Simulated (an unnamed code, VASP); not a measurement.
## Two plane-wave programs on Al3C2

```xyz
10
Lattice="6.8019 0.0000 0.0000 -3.4009 5.8906 0.0000 0.0000 0.0000 4.2147" Properties=species:S:1:pos:R:3 pbc="T T T"
Al    2.3532    0.4760    1.0537
Al    1.0477    5.4146    3.1610
Al    5.2131    1.8000    1.0537
Al   -1.8121    4.0906    3.1610
Al    2.6365    3.6147    1.0537
Al    0.7644    2.2759    3.1610
C     0.0000    3.9271    1.0537
C     3.4009    1.9635    3.1610
C     0.0000    0.0000    0.0000
C     0.0000    0.0000    2.1073
```

Change from the starting cell: species swapped into the Tm3Ru2 type (P6_3/m, No. 176).

Alike in both runs: task relaxation of cell and atoms; functional PBE; k mesh 3 × 3 × 4; occupations gaussian, width 0.1 eV; no spin polarisation.

```csv
,VASP,unnamed code
version,VASP 6.6.1,unnamed code
potentials or method,"VASP PAW PBE potentials, release 64 (Al, C), cutoff 600 eV","scalar-relativistic, plane waves, PAW"
valence electrons in the cell,34,34
```

|  | VASP | unnamed code | unnamed code less VASP |
| --- | --- | --- | --- |
| gap on the k mesh at the Fermi level, each at its own relaxed structure (eV) | none | none | - |
| relaxed volume (Å³/atom) | 12.35 | 12.38 | +0.032 |
| relaxed cell length with the largest relative difference (Å) | 5.173 | 5.178 | +0.0049 |

A gap of «none» marks a metal or a gap that the smearing closes.

The k mesh is coarse, so the values compare programs but aren't converged. Noted on VASP's run: the volume moved by over 15 %.

Time and hardware:

- unnamed code: 63 s of wall time on 1 thread of an Intel Xeon at 2.7 GHz, started by `dft run input.yaml --threads 1 --pin off --max-ram 2560MiB --backend cpu --events-out ev --progress --plain --runs-dir out`.

Each run was timed once on a shared host, so it is rough. The unnamed code's time covers its whole relaxation, of 19 steps. The unnamed code was a development build. These times show the scale of the cost.
